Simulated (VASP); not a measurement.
# KZn4As3 (P1) in VASP: single point with PBEsol

Aim: the single point of KZn4As3 with PBEsol.

Everything below comes from runs of VASP 6.6.1. Logs are shortened: lines on timing, memory, paths and dates and some standing lists are left out, and cuts for length are marked.

## Step 1: The cell of the first run

The typed cell holds 8 atoms: a = 3.996 Å, b = 4.023 Å, c = 10.281 Å, α = 90.24°, β = 90.14°, γ = 89.35°.

## Step 2: Single point, PBEsol

Contents of POSCAR:

```
KZn4As3
1.0
    3.9956536200      0.0228280300     -0.0048769800
    0.0228280300      4.0225242900     -0.0084795900
   -0.0123362600     -0.0214499900     10.2810427400
K Zn As
1 4 3
Direct
    0.9949130000      0.0607820000      0.5085830000
    0.9492130000      0.5456490000      0.1356220000
    0.5249530000      0.9857750000      0.1503570000
    0.0016150000      0.5260020000      0.8396880000
    0.5628540000      0.0291080000      0.8471880000
    0.5293870000      0.4812680000      0.2741300000
    0.4936780000      0.5165150000      0.7148740000
    0.9769770000      0.9519820000      0.0031050000
```

Contents of INCAR.step1:

```
SYSTEM = KZn4As3
  PREC = Accurate
  ENCUT = 520
  EDIFF = 1E-7
  ISMEAR = -1
  SIGMA = 0.0151
  LREAL = .FALSE.
  LASPH = .TRUE.
  NELM = 100
  ALGO = Normal
  ISIF = 2
  LWAVE = .FALSE.
  LCHARG = .TRUE.
  GGA = PS
  NBANDS = 46
```

Contents of KPOINTS.step1:

```
Automatic mesh
0
Gamma
  5 5 2
  0 0.5 0
```

Contents of INCAR.step2:

```
SYSTEM = KZn4As3
  PREC = Accurate
  ENCUT = 520
  EDIFF = 1E-7
  ISMEAR = -5
  SIGMA = 0.0151
  LREAL = .FALSE.
  LASPH = .TRUE.
  NELM = 100
  ALGO = Normal
  ISIF = 2
  LWAVE = .FALSE.
  LCHARG = .FALSE.
  GGA = PS
  LORBIT = 10
  NEDOS = 1001
  ICHARG = 11
```

Contents of KPOINTS.step2:

```
Automatic mesh
0
G
  8 8 3
  0 0 0
```

Potentials or basis: VASP PAW PBE potentials, release 64 (K_sv, Zn, As).

On the command line:

```
cat potpaw_PBE.64/K_sv/POTCAR potpaw_PBE.64/Zn/POTCAR potpaw_PBE.64/As/POTCAR > POTCAR
cp INCAR.step1 INCAR
cp KPOINTS.step1 KPOINTS
mpirun -np 1 vasp_std > vasp.out
cp INCAR.step2 INCAR
cp KPOINTS.step2 KPOINTS
mpirun -np 1 vasp_std > vasp.out
```

OUTCAR:

```text
SYSTEM = KZn4As3
   PREC = Accurate
   ENCUT = 520
   EDIFF = 1E-7
   ISMEAR = -5
   LREAL = .FALSE.
   LASPH = .TRUE.
   NELM = 100
   ISIF = 2
   GGA = PS
   LORBIT = 10
   ICHARG = 11

 ion  position               nearest neighbor table
   1  0.995  0.061  0.509-
   2  0.949  0.546  0.136-   8 2.14   6 2.22   3 2.44   6 2.73   8 2.75   3 2.84   3 2.92
   3  0.525  0.986  0.150-   6 2.36   8 2.36   6 2.40   2 2.44   8 2.66   2 2.84   2 2.92
   4  0.002  0.526  0.840-   7 2.35   8 2.40   7 2.40   5 2.66   5 2.68   8 2.86   5 2.99   5 3.04

   5  0.563  0.029  0.847-   8 2.32   7 2.40   7 2.48   4 2.66   4 2.68   8 2.86   4 2.99   4 3.04

   6  0.529  0.481  0.274-   2 2.22   3 2.36   3 2.40   2 2.73
   7  0.494  0.517  0.715-   4 2.35   4 2.40   5 2.40   5 2.48
   8  0.977  0.952  0.003-   2 2.14   5 2.32   3 2.36   4 2.40   3 2.66   2 2.75   5 2.86   4 2.86

  LATTYP: Found a triclinic cell.
 ALAT       =     3.9957218065
 B/A-ratio  =     2.7582449996
 C/A-ratio  =     1.0067262429
 COS(alpha) =     0.0002106028
 COS(beta)  =     0.0113904362
 COS(gamma) =     0.3602803684

  Lattice vectors:

 A1 = (  -3.9956536200,  -0.0228280300,   0.0048769800)
 A2 = (  -3.9833173600,  -0.0013780400, -10.2761657600)
 A3 = (  -0.0228280300,  -4.0225242900,   0.0084795900)

Analysis of symmetry for initial positions (statically):
=====================================================================
 Subroutine PRICEL returns:
 Original cell was already a primitive cell.

 Routine SETGRP: Setting up the symmetry group for a
 triclinic supercell.

 Subroutine GETGRP returns: Found  1 space group operations
 (whereof  1 operations were pure point group operations)
 out of a pool of  2 trial point group operations.

The static configuration has the point symmetry C_1 .

Analysis of symmetry for dynamics (positions and initial velocities):
=====================================================================
 Subroutine PRICEL returns:
 Original cell was already a primitive cell.

 Routine SETGRP: Setting up the symmetry group for a
 triclinic supercell.

 Subroutine GETGRP returns: Found  1 space group operations
 (whereof  1 operations were pure point group operations)
 out of a pool of  2 trial point group operations.

[... 128 lines left out ...]
   EFERMI =   0.00;   METHOD = LEGACY
   ISMEAR =    -5;   SIGMA  =   0.02  broadening in eV -4-tet -1-fermi 0-gaus
   EFERMI_NEDOS =   21; number of points for ismear=-14 and -15
   IALGO  =     38    algorithm
   IMIX   =      4    mixing-type and parameters
     AMIX     =   0.40;   BMIX     =  1.00
     AMIX_MAG =   1.60;   BMIX_MAG =  1.00
  volume/ion in A,a.u.               =      20.65       139.38
  Fermi-wavevector in a.u.,A,eV,Ry     =   1.241128  2.345392 20.958404  1.540399
  Thomas-Fermi vector in A             =   2.375539
   LORBIT       =     10    0 simple, 1 ext, 2 COOP (PROOUT), +10 PAW based schemes
   GGA     = PS    functional components
   LHFCALC =     F    Hartree Fock is set to
   AEXX    =    0.0000 exact exchange contribution
   IVDW    =     0    specifies the selected vdW correction
   LEPSILON=     F    determine dielectric tensor
   LRPA    =     F    only Hartree local field effects (RPA)
 non-spin polarized calculation
 Fermi weights with tetrahedron method with Bloechl corrections
  energy-cutoff  :      520.00
  volume of cell :      165.24
 maximum number of plane-waves:      4499
 NGX is ok and might be reduce to    30

 number of electron      72.0000015 magnetization

 Free energy of the ion-electron system (eV)
  ---------------------------------------------------
  ext. energy  EPLUGINS =         0.00000000
  ---------------------------------------------------
  free energy    TOTEN  =       -23.21831214 eV

  energy without entropy =      -23.21831214  energy(sigma->0) =      -23.21831214

 E-fermi :   3.0687     XC(G=0):  -9.8237

 val. band max:        3.0614945522   @ k =   0.0000   0.0000   0.3333
 cond. band min:       3.6150461117   @ k =   0.5000   0.5000   0.0000
 fundamental gap:      0.5535515595
 Fermi energy:         3.0687472975

 k-point     1 :       0.0000    0.0000    0.0000
  band No.  band energies     occupation
      1     -27.8215      2.00000
      2     -11.4183      2.00000
      3     -11.3193      2.00000
      4     -11.3092      2.00000
      5     -10.5322      2.00000
      6      -9.0177      2.00000
[... 1093 lines left out ...]
     42       7.7111      0.00000
     43       8.0984      0.00000

 [... further k-points ...]

------------------------ aborting loop because EDIFF is reached ----------------------------------------

  FORCE on cell =-STRESS in cart. coord.  units (eV):
  Direction    XX          YY          ZZ          XY          YZ          ZX
  --------------------------------------------------------------------------------------
  -------------------------------------------------------------------------------------
  Total        9.8014740     10.6251076     10.3766054     -0.5009864     -2.5143131     -3.0273912
  in kB       95.0374812    103.0236337    100.6140950     -4.8576860    -24.3793928    -29.3543233
  external PRESSURE =      99.5584033 kB  Pullay stress =       0.0000000 kB

 VOLUME and BASIS-vectors are now :
 -----------------------------------------------------------------------------
  energy-cutoff  :      520.00
  volume of cell :      165.24
      direct lattice vectors                 reciprocal lattice vectors
     3.995653620  0.022828030 -0.004876980     0.250280418 -0.001419727  0.000297350
     0.022828030  4.022524290 -0.008479590    -0.001419727  0.248609262  0.000516986
    -0.012336260 -0.021449990 10.281042740     0.000117554  0.000204374  0.097266966

 POSITION                                       TOTAL-FORCE (eV/Angst)
 -----------------------------------------------------------------------------------
      3.97044      0.25630      5.22340         0.044770     -0.095573     -0.192926
      3.80351      2.21365      1.38508         2.208133     -2.854368      1.365339
      2.11818      3.97406      1.53491        -1.386883      0.593849      0.312442
      0.00810      2.09788      8.62840         0.211799     -0.460888      0.144994
      2.23918      0.11176      8.70698        -1.136749     -0.069868     -0.469347
      2.12285      1.94212      2.81168        -1.907520     -0.070983      2.056552
      1.97554      2.07363      7.34286         0.065366      0.101248     -1.204444
      3.92536      3.85161      0.01909         1.901083      2.856582     -2.012610
 -----------------------------------------------------------------------------------
    total drift:                                0.000498      0.003297      0.000319

  FREE ENERGIE OF THE ION-ELECTRON SYSTEM (eV)
  ---------------------------------------------------
  free  energy   TOTEN  =       -23.2183121373 eV

  energy  without entropy=      -23.2183121373  energy(sigma->0) =      -23.21831214

 total charge

# of ion       s       p       d       tot
------------------------------------------
    1        1.958   5.560   0.025   7.542
    2        0.642   0.612   9.796  11.050
    3        0.601   0.557   9.783  10.941
    4        0.601   0.532   9.774  10.907
    5        0.595   0.522   9.769  10.886
    6        1.229   1.611   0.036   2.875
    7        1.226   1.605   0.033   2.864
    8        1.211   1.708   0.065   2.984
--------------------------------------------------
tot          8.062  12.708  39.280  60.050
```

OUTCAR.step1:

```text
SYSTEM = KZn4As3
   PREC = Accurate
   ENCUT = 520
   EDIFF = 1E-7
   ISMEAR = -1
   LREAL = .FALSE.
   LASPH = .TRUE.
[... 1427 lines left out ...]
      2.12285      1.94212      2.81168        -1.874186     -0.116227      2.053515
      1.97554      2.07363      7.34286         0.090494      0.070561     -1.188638
      3.92536      3.85161      0.01909         1.814832      2.944902     -2.002565
 -----------------------------------------------------------------------------------
    total drift:                                0.000660      0.002316      0.000091

  FREE ENERGIE OF THE ION-ELECTRON SYSTEM (eV)
  ---------------------------------------------------
  free  energy   TOTEN  =       -23.2042654038 eV

  energy  without entropy=      -23.2042654038  energy(sigma->0) =      -23.20426540
```

OSZICAR.step1:

```text
N       E                     dE             d eps       ncg     rms          rms(c)
DAV:   1     0.561968127263E+03    0.56197E+03   -0.32996E+04  2392   0.185E+03
DAV:   2     0.392639268541E+02   -0.52270E+03   -0.50429E+03  2392   0.432E+02
DAV:   3    -0.220291212215E+02   -0.61293E+02   -0.60326E+02  2674   0.148E+02
DAV:   4    -0.252316166283E+02   -0.32025E+01   -0.31908E+01  3290   0.258E+01
DAV:   5    -0.253025718778E+02   -0.70955E-01   -0.70857E-01  3516   0.294E+00    0.117E+01
DAV:   6    -0.232557735921E+02    0.20468E+01   -0.65356E+00  3004   0.450E+01    0.887E+00
DAV:   7    -0.232306364566E+02    0.25137E-01   -0.30303E+00  2680   0.986E+00    0.397E+00
DAV:   8    -0.232072222322E+02    0.23414E-01   -0.12154E-01  2900   0.700E+00    0.111E+00
DAV:   9    -0.232040384556E+02    0.31838E-02   -0.43633E-02  3134   0.528E+00    0.251E-01
DAV:  10    -0.232041235380E+02   -0.85082E-04   -0.88836E-03  3340   0.153E+00    0.125E-01
DAV:  11    -0.232041744809E+02   -0.50943E-04   -0.17240E-03  3176   0.558E-01    0.559E-02
DAV:  12    -0.232042638503E+02   -0.89369E-04   -0.73885E-04  2866   0.329E-01    0.318E-02
DAV:  13    -0.232042641523E+02   -0.30200E-06   -0.83575E-05  2862   0.182E-01    0.146E-02
DAV:  14    -0.232042646513E+02   -0.49907E-06   -0.27643E-05  3140   0.711E-02    0.546E-03
DAV:  15    -0.232042653944E+02   -0.74312E-06   -0.77503E-06  2674   0.266E-02    0.374E-03
DAV:  16    -0.232042654038E+02   -0.93842E-08   -0.98788E-07  2936   0.151E-02
   1 F= -.23204265E+02 E0= -.23204265E+02  d E =-.161528E-10
```

Run time: 8.2 min. Hardware: 1 thread of Intel Xeon Platinum 8488C (Sapphire Rapids), shared host; peak memory 0.67 GiB.

What came out:

* Valence electrons inside the program's atomic spheres: K 7.54; Zn 11.05, 10.94, 10.91, 10.89; As 2.88, 2.86, 2.98

Caveat: the PAW data sets were made with another functional, which shifts forces and pressure a little.
